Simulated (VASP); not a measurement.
# KI (Fm-3m) in VASP: notebook

The runs below take KI through single point, relaxation of cell and atoms, with PBEsol.

All numbers are computed with VASP 6.6.1; they aren't measurements. Logs are shortened: lines on timing, memory, paths and dates and some standing lists are left out, and cuts for length are marked.

## (1) The cell of the first run

It takes space group Fm-3m (No. 225, cubic). The conventional cell has a = 6.375 Å, b = 6.375 Å, c = 6.375 Å, α = 90.00°, β = 90.00°, γ = 90.00°. K (site symmetry m-3m) has 6 I at 3.19 Å within 4.2 Å. Within 4.2 Å of I (site symmetry m-3m) lie 6 K at 3.19 Å.

## (2) Single point, PBEsol

Input file INCAR:

```
SYSTEM = KI
PREC = Accurate
ENCUT = 520
EDIFF = 1E-7
ISMEAR = 0
SIGMA = 0.01
LREAL = .FALSE.
LASPH = .TRUE.
NELM = 60
ALGO = Normal
ISIF = 2
LWAVE = .FALSE.
LCHARG = .FALSE.
GGA = PS
NBANDS = 15
```

Input file KPOINTS:

```
regular mesh
0
G
  6 6 6
  0 0 0
```

Input file POSCAR:

```
KI
1.0
    0.0000000000      3.1874369632      3.1874369632
    3.1874369632      0.0000000000      3.1874369632
    3.1874369632      3.1874369632      0.0000000000
K I
1 1
Direct
    0.0000000000      0.0000000000      0.0000000000
    0.5000000000      0.5000000000      0.5000000000
```

Potentials or basis: VASP PAW PBE potentials, release 64 (K_sv, I).

On the command line:

```sh
cat potpaw_PBE.64/K_sv/POTCAR potpaw_PBE.64/I/POTCAR > POTCAR
mpirun -np 1 vasp_std > vasp.out
```

OUTCAR:

```text
SYSTEM = KI
   PREC = Accurate
   ENCUT = 520
   EDIFF = 1E-7
   ISMEAR = 0
   LREAL = .FALSE.
   LASPH = .TRUE.
   NELM = 60
   ISIF = 2
   GGA = PS

 ion  position               nearest neighbor table
   1  0.000  0.000  0.000-   2 3.19   2 3.19   2 3.19   2 3.19   2 3.19   2 3.19
   2  0.500  0.500  0.500-   1 3.19   1 3.19   1 3.19   1 3.19   1 3.19   1 3.19

  LATTYP: Found a face centered cubic cell.
 ALAT       =     6.3748739264

  Lattice vectors:

 A1 = (   0.0000000000,   3.1874369632,   3.1874369632)
 A2 = (   3.1874369632,   0.0000000000,   3.1874369632)
 A3 = (   3.1874369632,   3.1874369632,   0.0000000000)

Analysis of symmetry for initial positions (statically):
=====================================================================
 Subroutine PRICEL returns:
 Original cell was already a primitive cell.

 Routine SETGRP: Setting up the symmetry group for a
 face centered cubic supercell.

 Subroutine GETGRP returns: Found 48 space group operations
 (whereof 48 operations were pure point group operations)
 out of a pool of 48 trial point group operations.

The static configuration has the point symmetry O_h .

Analysis of symmetry for dynamics (positions and initial velocities):
=====================================================================
 Subroutine PRICEL returns:
 Original cell was already a primitive cell.

 Routine SETGRP: Setting up the symmetry group for a
 face centered cubic supercell.

 Subroutine GETGRP returns: Found 48 space group operations
 (whereof 48 operations were pure point group operations)
 out of a pool of 48 trial point group operations.

The dynamic configuration has the point symmetry O_h .

 Subroutine INISYM returns: Found 48 space group operations
 (whereof 48 operations are pure point group operations),
 and found     1 'primitive' translations

----------------------------------------------------------------------------------------

                                     Primitive cell

  volume of cell :      64.7672

  direct lattice vectors                    reciprocal lattice vectors
     0.000000000  3.187436963  3.187436963    -0.156865847  0.156865847  0.156865847
     3.187436963  0.000000000  3.187436963     0.156865847 -0.156865847  0.156865847
     3.187436963  3.187436963  0.000000000     0.156865847  0.156865847 -0.156865847

  length of vectors
     4.507716583  4.507716583  4.507716583     0.271699618  0.271699618  0.271699618

  position of ions in fractional coordinates (direct lattice)
     0.000000000  0.000000000  0.000000000
     0.500000000  0.500000000  0.500000000

  ion indices of the primitive-cell ions
   primitive index   ion index
                 1           1
                 2           2

----------------------------------------------------------------------------------------

 KPOINTS: regular mesh

Automatic generation of k-mesh.
 Grid dimensions read from file:
 generate k-points for:    6    6    6

 Generating k-lattice:

  Cartesian coordinates                     Fractional coordinates (reciprocal lattice)
    -0.026144308  0.026144308  0.026144308     0.166666667  0.000000000  0.000000000
     0.026144308 -0.026144308  0.026144308     0.000000000  0.166666667  0.000000000
     0.026144308  0.026144308 -0.026144308     0.000000000  0.000000000  0.166666667

  Length of vectors
     0.045283270  0.045283270  0.045283270

  Shift w.r.t. Gamma in fractional coordinates (k-lattice)
     0.000000000  0.000000000  0.000000000

 Subroutine IBZKPT returns following result:
 ===========================================

 Found     16 irreducible k-points:

 Following reciprocal coordinates:
            Coordinates               Weight
  0.000000  0.000000  0.000000      1.000000
  0.166667  0.000000  0.000000      8.000000
  0.333333  0.000000  0.000000      8.000000
  0.500000  0.000000  0.000000      4.000000
  0.166667  0.166667  0.000000      6.000000
  0.333333  0.166667  0.000000     24.000000
[... 8 lines left out ...]
 -0.333333  0.333333  0.166667     24.000000
 -0.333333  0.500000  0.166667     12.000000
   k-points           NKPTS =     16   k-points in BZ     NKDIM =     16   number of bands    NBANDS=     15
   number of dos      NEDOS =    301   number of ions     NIONS =      2
   total plane-waves  NPLWV =  46656
   dimension x,y,z NGX =    36 NGY =   36 NGZ =   36
   dimension x,y,z NGXF=    72 NGYF=   72 NGZF=   72
   ions per type =               1   1
   NGX,Y,Z   is equivalent  to a cutoff of  13.28, 13.28, 13.28 a.u.
   NGXF,Y,Z  is equivalent  to a cutoff of  26.55, 26.55, 26.55 a.u.
 SYSTEM =  KI
   PREC   = accura    normal or accurate (medium, high low for compatibility)
   ISTART =      0    job   : 0-new  1-cont  2-samecut
   ICHARG =      2    charge: 1-file 2-atom 10-const
   ISPIN  =      1    spin polarized calculation?
   LNONCOLLINEAR =      F non collinear calculations
   LSORBIT =      F    spin-orbit coupling
   LASPH  =      T    aspherical Exc in radial PAW
   ENCUT  =  520.0 eV  38.22 Ry    6.18 a.u.   8.38  8.38  8.38*2*pi/ulx,y,z
   NELM   =     60;   NELMIN=  2; NELMDL= -5     # of ELM steps
   EDIFF  = 0.1E-06   stopping-criterion for ELM
   LREAL  =      F    real-space projection
   EDIFFG = 0.1E-05   stopping-criterion for IOM
   NSW    =      0    number of steps for IOM
   IBRION =     -1    ionic relax: 0-MD 1-quasi-New 2-CG
   NFREE  =      0    steps in history (QN), initial steepest desc. (CG)
   ISIF   =      2    stress and relaxation
   ISYM   =      2    0-nonsym 1-usesym 2-fastsym
   POTIM  = 0.5000    time-step for ionic-motion
   TEBEG  =    0.0;   TEEND  =   0.0 temperature during run
   PSTRESS=    0.0 pullay stress
   NELECT =      16.0000    total number of electrons
   NUPDOWN=      -1.0000    fix difference up-down
   EMIN   =  10.00;   EMAX   =-10.00  energy-range for DOS
   EFERMI =   0.00;   METHOD = LEGACY
   ISMEAR =     0;   SIGMA  =   0.01  broadening in eV -4-tet -1-fermi 0-gaus
   EFERMI_NEDOS =   21; number of points for ismear=-14 and -15
   IALGO  =     38    algorithm
   IMIX   =      4    mixing-type and parameters
     AMIX     =   0.40;   BMIX     =  1.00
     AMIX_MAG =   1.60;   BMIX_MAG =  1.00
  volume/ion in A,a.u.               =      32.38       218.54
  Fermi-wavevector in a.u.,A,eV,Ry     =   1.027219  1.941163 14.356592  1.055180
  Thomas-Fermi vector in A             =   2.161153
   LORBIT       =      0    0 simple, 1 ext, 2 COOP (PROOUT), +10 PAW based schemes
   GGA     = PS    functional components
   LHFCALC =     F    Hartree Fock is set to
   AEXX    =    0.0000 exact exchange contribution
   IVDW    =     0    specifies the selected vdW correction
   LEPSILON=     F    determine dielectric tensor
   LRPA    =     F    only Hartree local field effects (RPA)
 non-spin polarized calculation
 Gauss-broadening in eV      SIGMA  =   0.01
  energy-cutoff  :      520.00
  volume of cell :       64.77
 maximum number of plane-waves:      1807
 NGX is ok and might be reduce to    36

 number of electron      15.9999999 magnetization

 Free energy of the ion-electron system (eV)
  ---------------------------------------------------
  ext. energy  EPLUGINS =         0.00000000
  ---------------------------------------------------
  free energy    TOTEN  =        -5.45383493 eV

  energy without entropy =       -5.45383493  energy(sigma->0) =       -5.45383493

 E-fermi :   1.6147     XC(G=0):  -8.6599

 val. band max:        1.4798832138   @ k =   0.0000   0.0000   0.0000
 cond. band min:       5.5146268339   @ k =   0.5000   0.5000   0.0000
 fundamental gap:      4.0347436201
 Fermi energy:         1.6147006080

 k-point     1 :       0.0000    0.0000    0.0000
  band No.  band energies     occupation
      1     -26.5073      2.00000
      2     -10.1178      2.00000
      3     -10.1178      2.00000
      4     -10.1178      2.00000
      5      -9.7073      2.00000
      6       1.4799      2.00000
      7       1.4799      2.00000
      8       1.4799      2.00000
      9       6.1331      0.00000
     10       7.5383      0.00000
     11       7.5383      0.00000
     12       7.5383      0.00000
     13       8.5303      0.00000
     14       8.5303      0.00000
     15      11.2048      0.00000

 k-point     2 :       0.1667    0.0000    0.0000
  band No.  band energies     occupation
      1     -26.5042      2.00000
      2     -10.4456      2.00000
      3     -10.1186      2.00000
      4     -10.1186      2.00000
      5      -9.3003      2.00000
      6       0.7441      2.00000
      7       1.2715      2.00000
      8       1.2715      2.00000
      9       6.7923      0.00000
     10       7.7243      0.00000
     11       7.9328      0.00000
     12       7.9328      0.00000
     13       9.0767      0.00000
     14       9.0767      0.00000
     15      12.4001      0.00000

 k-point     3 :       0.3333    0.0000    0.0000
  band No.  band energies     occupation
      1     -26.4979      2.00000
      2     -10.7562      2.00000
      3     -10.1201      2.00000
      4     -10.1201      2.00000
      5      -8.8178      2.00000
      6      -0.3340      2.00000
      7       0.9103      2.00000
      8       0.9103      2.00000
      9       6.9428      0.00000
     10       8.9325      0.00000
     11       8.9325      0.00000
     12       9.3094      0.00000
     13      10.3976      0.00000
     14      10.3976      0.00000
     15      12.4467      0.00000

 k-point     4 :       0.5000    0.0000    0.0000
  band No.  band energies     occupation
      1     -26.4948      2.00000
      2     -10.8666      2.00000
      3     -10.1209      2.00000
      4     -10.1209      2.00000
      5      -8.6135      2.00000
      6      -0.7815      2.00000
      7       0.7503      2.00000
      8       0.7503      2.00000
      9       7.0701      0.00000
     10       9.6870      0.00000
     11      10.1282      0.00000
     12      10.1282      0.00000
     13      10.4606      0.00000
     14      10.4606      0.00000
     15      12.7583      0.00000
[... 163 lines left out ...]
 k-point    14 :       0.5000    0.3333    0.1667
  band No.  band energies     occupation
      1     -26.4939      2.00000
      2     -10.6133      2.00000
      3     -10.1954      2.00000
      4     -10.1513      2.00000
      5      -8.9308      2.00000
      6      -0.2116      2.00000
      7       0.6863      2.00000
      8       0.7496      2.00000
      9       6.9071      0.00000
     10       8.6106      0.00000
     11       9.0825      0.00000
     12      10.3069      0.00000
     13      10.3992      0.00000
     14      10.8962      0.00000
     15      12.5676      0.00000

 k-point    15 :      -0.3333    0.3333    0.1667
  band No.  band energies     occupation
      1     -26.4918      2.00000
      2     -10.5986      2.00000
      3     -10.2136      2.00000
      4     -10.1767      2.00000
      5      -8.9003      2.00000
      6      -0.1600      2.00000
      7       0.3953      2.00000
      8       0.6504      2.00000
      9       7.7177      0.00000
     10       7.9765      0.00000
     11       9.3198      0.00000
     12      10.4367      0.00000
     13      11.0809      0.00000
     14      11.1687      0.00000
     15      12.4134      0.00000

 k-point    16 :      -0.3333    0.5000    0.1667
  band No.  band energies     occupation
      1     -26.4909      2.00000
      2     -10.3955      2.00000
      3     -10.2716      2.00000
      4     -10.2161      2.00000
      5      -9.0889      2.00000
      6       0.0899      2.00000
      7       0.4981      2.00000
      8       0.5569      2.00000
      9       6.6258      0.00000
     10       8.5606      0.00000
     11       9.1677      0.00000
     12      10.4893      0.00000
     13      10.8379      0.00000
     14      11.6939      0.00000
     15      12.6914      0.00000

------------------------ aborting loop because EDIFF is reached ----------------------------------------

  FORCE on cell =-STRESS in cart. coord.  units (eV):
  Direction    XX          YY          ZZ          XY          YZ          ZX
  --------------------------------------------------------------------------------------
  -------------------------------------------------------------------------------------
  Total        2.8817402      2.8817402      2.8817402      0.0000000     -0.0000000      0.0000000
  in kB       71.2870415     71.2870415     71.2870415      0.0000000     -0.0000000      0.0000000
  external PRESSURE =      71.2870415 kB  Pullay stress =       0.0000000 kB

 VOLUME and BASIS-vectors are now :
 -----------------------------------------------------------------------------
  energy-cutoff  :      520.00
  volume of cell :       64.77
      direct lattice vectors                 reciprocal lattice vectors
     0.000000000  3.187436963  3.187436963    -0.156865847  0.156865847  0.156865847
     3.187436963  0.000000000  3.187436963     0.156865847 -0.156865847  0.156865847
     3.187436963  3.187436963  0.000000000     0.156865847  0.156865847 -0.156865847

 POSITION                                       TOTAL-FORCE (eV/Angst)
 -----------------------------------------------------------------------------------
      0.00000      0.00000      0.00000        -0.000000     -0.000000     -0.000000
      3.18744      3.18744      3.18744         0.000000      0.000000      0.000000
 -----------------------------------------------------------------------------------
    total drift:                                0.000000      0.000000      0.000000

  FREE ENERGIE OF THE ION-ELECTRON SYSTEM (eV)
  ---------------------------------------------------
  free  energy   TOTEN  =        -5.4538349321 eV

  energy  without entropy=       -5.4538349321  energy(sigma->0) =       -5.45383493
```

Wall time 21 s (1 thread of AMD EPYC 7R13 (Zen 3), shared host); peak memory 0.18 GiB.

What came out:

| Quantity | Value |
| --- | --- |
| Free energy | -5.4538 eV |
| Pressure | 7.1 GPa |
| Band gap on the k mesh | 4.03 eV (least direct gap 4.60 eV) |

Caveat: the cell stands under pressure; the PAW data sets were made with another functional, which shifts forces and pressure a little; spin-orbit coupling is left out, which moves the levels of the heavy elements. A k mesh can miss the band edges.

## (3) Single point, PBEsol

This run uses another cell than the first one, of 35.22 Å³/atom.

Input file INCAR:

```
SYSTEM = KI
PREC = Accurate ; ENCUT = 520
EDIFF = 1E-6 ; ISMEAR = 0
SIGMA = 0.01 ; LREAL = .False.
LASPH = .True. ; NELM = 80
ALGO = Normal ; ISIF = 2
LWAVE = .False. ; LCHARG = .True.
GGA = PS ; LELF = .True.
LVHAR = .True. ; NBANDS = 15
```

Input file KPOINTS:

```
regular mesh
0
Gamma
  6 6 6
  0 0 0
```

Input file POSCAR:

```
KI
1.0
    0.0000000000      3.2780255357      3.2780255357
    3.2780255357      0.0000000000      3.2780255357
    3.2780255357      3.2780255357      0.0000000000
K I
1 1
Direct
    0.0000000000      0.0000000000      0.0000000000
    0.5000000000      0.5000000000      0.5000000000
```

Potentials or basis: VASP PAW PBE potentials, release 64 (K_sv, I).

On the command line:

```sh
cat potpaw_PBE.64/K_sv/POTCAR potpaw_PBE.64/I/POTCAR > POTCAR
mpirun -np 1 vasp_std > vasp.out
```

It took 18 s on 1 thread of AMD EPYC 7R13 (Zen 3), shared host; peak memory 0.18 GiB.

The run converged. Its results:

- Free energy: -5.6495 eV
- Pressure: 4.1 GPa
- Band gap on the k mesh: 4.30 eV (least direct gap 4.38 eV)

Levels at points of the mesh, in eV from the valence-band top:
```csv
k point,band 5,band 6,band 7,band 8,band 9,band 10,band 11,band 12
"(0.00, 0.00, 0.00)",-10.97,0.00,0.00,0.00,4.38,6.20,6.20,6.20
"(0.50, 0.00, 0.00)",-10.17,-1.97,-0.60,-0.60,5.55,8.10,8.49,8.49
"(0.50, 0.50, 0.00)",-10.70,-1.40,-0.51,-0.51,4.30,6.18,8.22,9.39
```

Caveat: the cell stands under pressure; the PAW data sets were made with another functional, which shifts forces and pressure a little; spin-orbit coupling is left out, which moves the levels of the heavy elements.

(Part 1 of 2 ends here.)
